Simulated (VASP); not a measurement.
Wanted: the native input for a VASP 6.6.1 run.

| Property | Result |
| --- | --- |
| Task | single point |
| Functional | LDA |
| Potentials or basis | VASP PAW LDA potentials, release 64 (Ga_d, N) |
| Cutoff | 520 eV |
| k mesh | 10 × 10 × 3 |
| Occupations | gaussian, width 0.05 eV |
| Spin | no spin polarisation |
| Dipole correction | no |
| Further INCAR settings | ALGO = Normal; EDIFF = 1e-06; NBANDS = 46 |

The structure of GaN lies in POSCAR:

```
GaN
1.0
   -3.1799996605      0.0000000000      0.0000000000
   -1.5899998302     -2.7539604900      0.0000000000
   -1.9876587878     -1.1475753362     10.3320000000
Ga N
4 4
Direct
   -0.0443010417     -0.0443010417      0.9062500000
    0.1640489583      0.1640489583      0.4062500000
    0.6015572917      0.6015572917      0.1562500000
    0.3932072917      0.3932072917      0.6562500000
    0.2942677083      0.2942677083      0.0937500000
    0.0859177083      0.0859177083      0.5937500000
    0.5234260417      0.5234260417      0.3437500000
    0.3150760417      0.3150760417      0.8437500000
```

One way to write it, as run:

INCAR

```
PREC = Accurate
ENCUT = 520
EDIFF = 1E-6
ISMEAR = 0
SIGMA = 0.05
LREAL = F
LASPH = T
NELM = 100
ALGO = Normal
ISIF = 2
LWAVE = F
LCHARG = F
GGA = CA
NBANDS = 46
```

KPOINTS

```
regular mesh
0
Gamma
  10 10 3
```

Potentials or basis: VASP PAW LDA potentials, release 64 (Ga_d, N).

Launch:

```bash
$ cat potpaw_LDA.64/Ga_d/POTCAR potpaw_LDA.64/N/POTCAR > POTCAR
$ mpirun -np 1 vasp_std > vasp.out
```

It gave:

```yaml
Pressure: -4.2 GPa
Largest_force: 0.981 eV/Å
Band_gap_on_the_k_mesh: 0.96 eV
```

Caveat: the cell stands under tension.

Run time: 10 min on 1 thread of Intel Xeon 8259CL, with other jobs on the host, peak memory 0.35 GiB.
